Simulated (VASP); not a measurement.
A run of VASP 6.6.1 is set up as follows.

The input INCAR:

```
SYSTEM = CsH4
PREC     = Accurate       ! precision mode
ENCUT    = 600            ! plane-wave cutoff, eV
EDIFF    = 1E-7           ! SCF threshold, eV
ISMEAR   = 0              ! smearing method
SIGMA    = 0.1            ! smearing width, eV
LREAL    = .False.        ! projectors in reciprocal space
LASPH    = .True.         ! aspherical terms in the spheres
NELM     = 100            ! most SCF steps
ALGO     = Normal         ! electronic algorithm
ISIF     = 3              ! what is computed and relaxed
LWAVE    = .False.        ! write WAVECAR
LCHARG   = .False.        ! write CHGCAR
GGA      = PE             ! functional
IBRION   = 2              ! ionic algorithm
NSW      = 90             ! ionic steps
EDIFFG   = -0.04          ! ionic threshold
```

Contents of KPOINTS:

```
regular mesh
0
Gamma
  6 6 2
  0 0 0
```

Contents of POSCAR:

```
CsH4
1.0
    3.7993593200      0.0000000000      0.0000000000
   -1.8996796600      3.2903416900      0.0000000000
    0.0000000000      0.0000000000      7.7130480600
Cs H
1 4
Direct
    0.0000000000      0.0000000000      0.5939827200
    0.5000000000      0.0000000000      0.2252109200
    0.0000000000      0.5000000000      0.2252109200
    0.5000000000      0.5000000000      0.2252109200
    0.0000000000      0.0000000000      0.2548050300
```

Potentials or basis: VASP PAW PBE potentials, release 64 (Cs_sv, H).

Launch:

```bash
$ cat potpaw_PBE.64/Cs_sv/POTCAR potpaw_PBE.64/H/POTCAR > POTCAR
$ mpirun -np 1 vasp_std > vasp.out
```

Task: What does it give for the relaxed cell?

Result: a = 3.590 Å, b = 3.590 Å, c = 5.092 Å, α = 90.00°, β = 90.00°, γ = 120.00°.

Task: Predict the band gap on the k mesh.

Result: Zero (an odd number of electrons rules out a gap without spin polarisation).

Task: Predict the relaxed volume.

Result: 11.37 Å³/atom.

Final structure:
```yaml
crystal:
  lattice:
    - [3.59038, 0.00000, 0.00000]
    - [-1.79519, 3.10936, 0.00000]
    - [0.00000, 0.00000, 5.09195]
  atoms:
    - { symbol: Cs, position: [0.00000, 0.00000, 0.70197] }
    - { symbol: H, position: [0.50000, 0.00000, 0.20668] }
    - { symbol: H, position: [0.00000, 0.50000, 0.20668] }
    - { symbol: H, position: [0.50000, 0.50000, 0.20668] }
    - { symbol: H, position: [0.00000, 0.00000, 0.20242] }
```

Caveat: the k points lie up to 0.62 Å⁻¹ apart in the final cell, too coarse for converged energies and pressures of a metal; the volume moved by over 15 % at a fixed basis, so the end points are rough; spin-orbit coupling is left out, which moves the levels of the heavy elements; an odd number of electrons without spin polarisation forces a metal; a magnetic or distorted state may lie lower.

Timing: the PBE cell relaxation behind this (5 atoms in its input) took 3.5 min (wall time) on one MPI rank of Intel Xeon 6975P-C (Granite Rapids). The host was shared with other jobs.
